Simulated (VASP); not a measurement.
# TiN (Fm-3m) in VASP: a series of runs, part 2 of 2

VASP 6.6.1. Earlier steps stand in the parts before.

### Step 4. Single point, PBE

This run uses another cell than the first one, of 9.57 Å³/atom.

INCAR

```
  PREC = Accurate
  ENCUT = 600
  EDIFF = 1E-6
  ISMEAR = 0
  SIGMA = 0.1
  LREAL = F
  LASPH = T
  NELM = 120
  ALGO = Normal
  ISIF = 2
  LWAVE = F
  LCHARG = F
  GGA = PE
  NBANDS = 16
  GGA_COMPAT = F
```

KPOINTS

```
Automatic mesh
0
Gamma
  16 16 16
```

POSCAR

```
TiN
1.0
    0.0000000000      2.1234542446      2.1234542446
    2.1234542446      0.0000000000      2.1234542446
    2.1234542446      2.1234542446      0.0000000000
Ti N
1 1
Direct
    0.0000000000      0.0000000000      0.0000000000
    0.5000000000      0.5000000000      0.5000000000
```

Potentials or basis: VASP PAW PBE potentials, release 64 (Ti_sv, N).

Command:

```
> cat potpaw_PBE.64/Ti_sv/POTCAR potpaw_PBE.64/N/POTCAR > POTCAR
> mpirun -np 1 vasp_std > vasp.out
```

OUTCAR:

```text
PREC = Accurate
   ENCUT = 600
   EDIFF = 1E-6
   ISMEAR = 0
   LREAL = F
   LASPH = T
   NELM = 120
   ISIF = 2
   GGA = PE

 ion  position               nearest neighbor table
   1  0.000  0.000  0.000-   2 2.12   2 2.12   2 2.12   2 2.12   2 2.12   2 2.12
   2  0.500  0.500  0.500-   1 2.12   1 2.12   1 2.12   1 2.12   1 2.12   1 2.12

  LATTYP: Found a face centered cubic cell.
 ALAT       =     4.2469084892

  Lattice vectors:

 A1 = (   0.0000000000,   2.1234542446,   2.1234542446)
 A2 = (   2.1234542446,   0.0000000000,   2.1234542446)
 A3 = (   2.1234542446,   2.1234542446,   0.0000000000)

Analysis of symmetry for initial positions (statically):
=====================================================================
 Subroutine PRICEL returns:
 Original cell was already a primitive cell.

 Routine SETGRP: Setting up the symmetry group for a
 face centered cubic supercell.

 Subroutine GETGRP returns: Found 48 space group operations
 (whereof 48 operations were pure point group operations)
 out of a pool of 48 trial point group operations.

The static configuration has the point symmetry O_h .

Analysis of symmetry for dynamics (positions and initial velocities):
=====================================================================
 Subroutine PRICEL returns:
 Original cell was already a primitive cell.

 Routine SETGRP: Setting up the symmetry group for a
 face centered cubic supercell.

 Subroutine GETGRP returns: Found 48 space group operations
 (whereof 48 operations were pure point group operations)
 out of a pool of 48 trial point group operations.

The dynamic configuration has the point symmetry O_h .

 Subroutine INISYM returns: Found 48 space group operations
 (whereof 48 operations are pure point group operations),
 and found     1 'primitive' translations

[... 109 lines left out ...]
   ISMEAR =     0;   SIGMA  =   0.10  broadening in eV -4-tet -1-fermi 0-gaus
   EFERMI_NEDOS =   21; number of points for ismear=-14 and -15
   IALGO  =     38    algorithm
   IMIX   =      4    mixing-type and parameters
     AMIX     =   0.40;   BMIX     =  1.00
     AMIX_MAG =   1.60;   BMIX_MAG =  1.00
  volume/ion in A,a.u.               =       9.57        64.61
  Fermi-wavevector in a.u.,A,eV,Ry     =   1.573397  2.973289 33.682272  2.475577
  Thomas-Fermi vector in A             =   2.674687
   LORBIT       =      0    0 simple, 1 ext, 2 COOP (PROOUT), +10 PAW based schemes
   GGA     = PE    functional components
   LHFCALC =     F    Hartree Fock is set to
   AEXX    =    0.0000 exact exchange contribution
   IVDW    =     0    specifies the selected vdW correction
   LEPSILON=     F    determine dielectric tensor
   LRPA    =     F    only Hartree local field effects (RPA)
 non-spin polarized calculation
 Gauss-broadening in eV      SIGMA  =   0.10
  energy-cutoff  :      600.00
  volume of cell :       19.15
 maximum number of plane-waves:       652
   NGX = 11   NGY = 11   NGZ = 11

 number of electron      17.0000002 magnetization

 Free energy of the ion-electron system (eV)
  ---------------------------------------------------
  ext. energy  EPLUGINS =         0.00000000
  ---------------------------------------------------
  free energy    TOTEN  =       -19.64052896 eV

  energy without entropy =      -19.63539326  energy(sigma->0) =      -19.63796111

 E-fermi :  11.4040     XC(G=0): -12.9998

 val. band max:       11.3792070045   @ k =  -0.3750   0.4375   0.1875
 cond. band min:      11.4080377393   @ k =   0.4375   0.1875   0.0625
 fundamental gap:      0.0288307348
 Fermi energy:        11.4040460414

 k-point     1 :       0.0000    0.0000    0.0000
  band No.  band energies     occupation
      1     -46.4779      2.00000
      2     -22.4605      2.00000
      3     -22.4605      2.00000
      4     -22.4605      2.00000
      5      -5.6804      2.00000
      6       9.3601      2.00000
[... 433 lines left out ...]
      3     -22.4762      2.00000
      4     -22.4616      2.00000
      5      -5.4823      2.00000
      6       8.2936      2.00000
[... 8 lines left out ...]
     15      24.6838      0.00000
     16      30.3807      0.00000

 [... further k-points ...]

------------------------ aborting loop because EDIFF is reached ----------------------------------------

  FORCE on cell =-STRESS in cart. coord.  units (eV):
  Direction    XX          YY          ZZ          XY          YZ          ZX
  --------------------------------------------------------------------------------------
  -------------------------------------------------------------------------------------
  Total        0.0399601      0.0399601      0.0399601     -0.0000000     -0.0000000      0.0000000
  in kB        3.3433234      3.3433234      3.3433234     -0.0000000     -0.0000000      0.0000000
  external PRESSURE =       3.3433234 kB  Pullay stress =       0.0000000 kB

 VOLUME and BASIS-vectors are now :
 -----------------------------------------------------------------------------
  energy-cutoff  :      600.00
  volume of cell :       19.15
      direct lattice vectors                 reciprocal lattice vectors
     0.000000000  2.123454245  2.123454245    -0.235465399  0.235465399  0.235465399
     2.123454245  0.000000000  2.123454245     0.235465399 -0.235465399  0.235465399
     2.123454245  2.123454245  0.000000000     0.235465399  0.235465399 -0.235465399

 POSITION                                       TOTAL-FORCE (eV/Angst)
 -----------------------------------------------------------------------------------
      0.00000      0.00000      0.00000        -0.000000      0.000000     -0.000000
      2.12345      2.12345      2.12345         0.000000     -0.000000      0.000000
 -----------------------------------------------------------------------------------
    total drift:                                0.000000     -0.000000     -0.000000

  FREE ENERGIE OF THE ION-ELECTRON SYSTEM (eV)
  ---------------------------------------------------
  free  energy   TOTEN  =       -19.6405289620 eV

  energy  without entropy=      -19.6353932587  energy(sigma->0) =      -19.63796111
```

OSZICAR:

```text
N       E                     dE             d eps       ncg     rms          rms(c)
DAV:   1     0.143879163193E+03    0.14388E+03   -0.91088E+03  4640   0.140E+03
DAV:   2    -0.158792012598E+02   -0.15976E+03   -0.14987E+03  5160   0.372E+02
DAV:   3    -0.246012876335E+02   -0.87221E+01   -0.86232E+01  5952   0.899E+01
DAV:   4    -0.248125778629E+02   -0.21129E+00   -0.21105E+00  5720   0.131E+01
DAV:   5    -0.248172077706E+02   -0.46299E-02   -0.46299E-02  5424   0.173E+00    0.181E+01
DAV:   6    -0.200282070061E+02    0.47890E+01   -0.12981E+01  6144   0.539E+01    0.680E+00
DAV:   7    -0.196829149063E+02    0.34529E+00   -0.17189E+00  5440   0.165E+01    0.489E+00
DAV:   8    -0.199277060893E+02   -0.24479E+00   -0.11288E+00  6200   0.158E+01    0.617E+00
DAV:   9    -0.196529777410E+02    0.27473E+00   -0.36878E-01  5248   0.939E+00    0.168E+00
DAV:  10    -0.196446379497E+02    0.83398E-02   -0.31426E-02  5712   0.201E+00    0.556E-01
DAV:  11    -0.196405968982E+02    0.40411E-02   -0.55100E-03  6856   0.102E+00    0.183E-01
DAV:  12    -0.196405191794E+02    0.77719E-04   -0.53461E-04  5592   0.239E-01    0.287E-02
DAV:  13    -0.196405309911E+02   -0.11812E-04   -0.28142E-05  5520   0.489E-02    0.259E-02
DAV:  14    -0.196405289351E+02    0.20559E-05   -0.52222E-06  5688   0.284E-02    0.324E-03
DAV:  15    -0.196405289620E+02   -0.26853E-07   -0.28014E-07  2944   0.510E-03
   1 F= -.19640529E+02 E0= -.19637961E+02  d E =-.513570E-02
```

Wall time 42 s (1 thread of Intel Xeon (Emerald Rapids), shared host); peak memory 0.18 GiB.

Results:

| Item | Value |
| --- | --- |
| Free energy | -19.6405 eV |
| Pressure | 0.3 GPa |
| Band gap on the k mesh | zero (an odd number of electrons rules out a gap without spin polarisation) |

Levels at points of the mesh, in eV from the Fermi level:
```tsv
k point	band 5	band 6	band 7	band 8	band 9	band 10	band 11	band 12
(0.00, 0.00, 0.00)	-17.08	-2.04	-2.04	-2.04	-0.62	-0.62	-0.62	0.57
(0.50, 0.00, 0.00)	-14.65	-8.06	-5.46	-5.46	1.66	1.66	2.33	5.69
(0.50, 0.50, 0.00)	-15.68	-5.83	-3.23	-3.23	-3.05	1.62	2.36	2.36
```

Caveat: an odd number of electrons without spin polarisation forces a metal; a magnetic or distorted state may lie lower.

### Step 5. Summary

```csv
task,cell,k mesh,gap on the mesh (eV),pressure (GPa)
relaxation of cell and atoms,"relaxed from a = 2.998 Å, angles 60.0°, 2 atoms",16 × 16 × 16,none,0.0
single point,"a = 3.005 Å, angles 60.0°, 2 atoms",4 × 4 × 4,none,0.4
single point,"a = 3.003 Å, angles 60.0°, 2 atoms",16 × 16 × 16,none,0.3
```

Alike in all rows: level PBE; potentials or basis VASP PAW PBE potentials, release 64 (Ti_sv, N); no spin polarisation; cutoff (eV) 600; smearing gaussian 0.1 eV.

Caveats: some runs use coarse meshes; an odd number of electrons without spin polarisation forces a metal; a magnetic or distorted state may lie lower.

Absolute energies hang on the potentials; compare differences alone.

The gap in the log of VASP goes by the Fermi energy; the results here count the filled bands.